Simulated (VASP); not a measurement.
Wanted: the native input for a VASP 6.6.1 run.

```yaml
Task: relaxation of cell and atoms
Functional: LDA
Potentials_or_basis: VASP PAW LDA potentials, release 64 (Cd, Te)
Cutoff: 500 eV
k_mesh: 10 × 10 × 10
Occupations: gaussian, width 0.02 eV
Spin: no spin polarisation
Dipole_correction: no
Further_INCAR_settings: ALGO = Normal; EDIFF = 1e-07; IBRION = 2; EDIFFG = -0.002; NSW = 100; ISIF = 3
```

The structure of CdTe lies in POSCAR:

```
CdTe
1.0
    0.0000000000      3.2500000000      3.2500000000
    3.2500000000      0.0000000000      3.2500000000
    3.2500000000      3.2500000000      0.0000000000
Cd Te
1 1
Direct
    0.0000000000      0.0000000000      0.0000000000
    0.2500000000      0.2500000000      0.2500000000
```

One way to write it, as run:

INCAR

```
PREC = Accurate ; ENCUT = 500
EDIFF = 1E-7 ; ISMEAR = 0
SIGMA = 0.02 ; LREAL = False
LASPH = True ; NELM = 120
ALGO = Normal ; ISIF = 3
LWAVE = False ; LCHARG = False
GGA = CA ; IBRION = 2
NSW = 100 ; EDIFFG = -0.002
GGA_COMPAT = False ; NELMIN = 4
```

KPOINTS

```
regular mesh
0
Gamma
  10 10 10
```

Potentials or basis: VASP PAW LDA potentials, release 64 (Cd, Te).

Launch:

```sh
$ cat potpaw_LDA.64/Cd/POTCAR potpaw_LDA.64/Te/POTCAR > POTCAR
$ mpirun -np 1 vasp_std > vasp.out
```

Results of the run:

- Relaxed volume: 33.10 Å³/atom
- Relaxed cell: a = 4.540 Å, b = 4.540 Å, c = 4.540 Å, α = 60.00°, β = 60.00°, γ = 60.00°
- Space group after relaxing (to 0.1 Å): F-43m (No. 216)
- Energy gained by relaxing: 6.2 meV/atom
- Ionic steps: 3
- Pressure after relaxing: 0.0 GPa
- Band gap on the k mesh: 0.64 eV

Caveat: semilocal functionals underestimate gaps, and a narrow one can read as zero; spin-orbit coupling is left out, which moves the levels of the heavy elements.

It took 96 s on 1 thread of Intel(R) Xeon(R) Processor (Emerald Rapids), with other jobs on the host, peak memory 0.21 GiB.
